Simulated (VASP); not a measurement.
Runs of VASP 6.6.1 on S. The structure is that of space group Fm-3m (No. 225), or close to it. The cells are those of the table. 

| task | cell | gap on the mesh (eV) | pressure (GPa) |
| --- | --- | --- | --- |
| single point | a = 2.820 Å, angles 60.0°, 1 atom | none | -0.1 |
| electric field gradients | a = 2.796 Å, angles 60.0°, 1 atom | none | (a) |
| single point | a = 2.772 Å, angles 60.0°, 1 atom | none | 4.5 |
| electric field gradients | a = 2.820 Å, angles 60.0°, 1 atom | none | -0.1 |

Alike in all rows: level PBE; potentials or basis VASP PAW PBE potentials, release 64 (S); no spin polarisation; k mesh 16 × 16 × 16; cutoff (eV) 520; smearing fermi-dirac 0.03 eV.

Task: Fill in the values left out.

Result: (a) 2.0.

A gap of «none» marks levels without a gap at the run's occupations.

Cost: 4 timed runs behind this took 8.2 to 14 s of wall time each, on one MPI rank of Intel Xeon Platinum 8488C (Sapphire Rapids). Launch command: `mpirun -np 1 vasp_std > vasp.out`. The hosts were shared with other jobs, which can slow a run.
